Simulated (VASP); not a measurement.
**GaP: single point with LDA**

Crystal: GaP.

```
Ga P
1.0
     0.00000    2.69566    2.69566
     2.69566    0.00000    2.69566
     2.69566    2.69566    0.00000
Ga P
1 1
Direct
  0.00000 0.00000 0.00000
  0.25000 0.25000 0.25000
```

```yaml
Program: VASP 6.6.1
Task: single point
Functional: LDA
Potentials_or_basis: VASP PAW LDA potentials, release 64 (Ga_d, P)
Cutoff: 500 eV
k_mesh: 8 × 8 × 8
Occupations: gaussian, width 0.02 eV
Spin: no spin polarisation
```

```json
{"Pressure": "0.1 GPa", "Band gap on the k mesh": "1.43 eV (least direct gap 1.91 eV)"}
```

Levels at points of the mesh, in eV from the valence-band top:
```csv
k point,band 6,band 7,band 8,band 9,band 10,band 11,band 12,band 13
"(0.00, 0.00, 0.00)",-12.76,0.00,0.00,0.00,1.91,3.78,3.78,3.78
"(0.50, 0.00, 0.00)",-10.57,-6.90,-1.18,-1.18,1.62,4.62,4.62,8.11
"(0.50, 0.50, 0.00)",-9.60,-7.00,-2.82,-2.82,1.43,1.65,10.70,10.70
```

Run time: 24 s on 1 thread of Intel Xeon 8481C, on a shared host, peak memory 0.14 GiB.

A k mesh can miss the band edges.
